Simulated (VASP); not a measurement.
Write the native input for VASP 6.6.1 that does the following.

- Task: single point
- Functional: r2SCAN
- Dispersion: rVV10
- Potentials or basis: VASP PAW PBE potentials, release 64 (As)
- Cutoff: 440 eV
- k mesh: 12 × 12 × 1
- Occupations: gaussian, width 0.03 eV
- Spin: no spin polarisation
- Dipole correction: yes
- Further INCAR settings: ALGO = Normal; EDIFF = 1e-06; NBANDS = 12

The system is As, a sheet with vacuum.

```
CELL_PARAMETERS angstrom
3.55956 0.00000 0.00000
-1.77978 3.08267 0.00000
0.00000 0.00000 26.60000
ATOMIC_POSITIONS crystal
As 0.33333 0.66667 0.26369
As 0.66667 0.33333 0.31526
```

The input as run:

POSCAR

```
As
1.0
    3.5595566114      0.0000000000      0.0000000000
   -1.7797783057      3.0826664517      0.0000000000
    0.0000000000      0.0000000000     26.6000000028
As
2
Direct
    0.3333333333      0.6666666667      0.2636903886
    0.6666666667      0.3333333333      0.3152569798
```

INCAR.step1

```
SYSTEM = As
PREC     = Accurate       ! precision mode
ENCUT    = 440            ! plane-wave cutoff, eV
ISMEAR   = 0              ! smearing method
SIGMA    = 0.03           ! smearing width, eV
LREAL    = .FALSE.        ! projectors in reciprocal space
LASPH    = .TRUE.         ! aspherical terms in the spheres
NELM     = 120            ! most SCF steps
LDIPOL   = .TRUE.       
IDIPOL   = 3            
DIPOL    = 0.5 0.5 0.289
NBANDS   = 12             ! bands
GGA      = PE             ! functional
ALGO     = Normal         ! electronic algorithm
EDIFF    = 1E-5           ! SCF threshold, eV
LWAVE    = .TRUE.         ! write WAVECAR
LCHARG   = .FALSE.        ! write CHGCAR
GGA_COMPAT= .FALSE.      
NELMDL   = -8
```

INCAR.step2

```
SYSTEM = As
PREC     = Accurate       ! precision mode
ENCUT    = 440            ! plane-wave cutoff, eV
EDIFF    = 1E-6           ! SCF threshold, eV
ISMEAR   = 0              ! smearing method
SIGMA    = 0.03           ! smearing width, eV
LREAL    = .FALSE.        ! projectors in reciprocal space
LASPH    = .TRUE.         ! aspherical terms in the spheres
NELM     = 120            ! most SCF steps
ALGO     = Normal         ! electronic algorithm
ISIF     = 2              ! what is computed and relaxed
LWAVE    = .FALSE.        ! write WAVECAR
LCHARG   = .FALSE.        ! write CHGCAR
LDIPOL   = .TRUE.       
IDIPOL   = 3            
DIPOL    = 0.5 0.5 0.289
METAGGA  = R2SCAN         ! meta-GGA
LMIXTAU  = .TRUE.       
LUSE_VDW = .TRUE.       
IVDW_NL  = 2            
BPARAM   = 11.95        
CPARAM   = 0.0093       
NBANDS   = 12             ! bands
ISTART   = 1            
GGA_COMPAT= .FALSE.
```

KPOINTS

```
Automatic mesh
0
G
  12 12 1
  0 0 0
```

Potentials or basis: VASP PAW PBE potentials, release 64 (As).

Command:

```bash
$ cat potpaw_PBE.64/As/POTCAR > POTCAR
$ cp INCAR.step1 INCAR
$ mpirun -np 1 vasp_std > vasp.out
$ cp INCAR.step2 INCAR
$ mpirun -np 1 vasp_std > vasp.out
```

It gave:

```yaml
Largest_force: 0.100 eV/Å
Band_gap_on_the_k_mesh: 1.94 eV (least direct gap 2.45 eV)
```

Caveat: the PAW data sets were made with another functional, which shifts forces and pressure a little.

Wall time 10 min on 1 thread of Intel Xeon 8259CL, with other jobs on the host, peak memory 0.75 GiB.
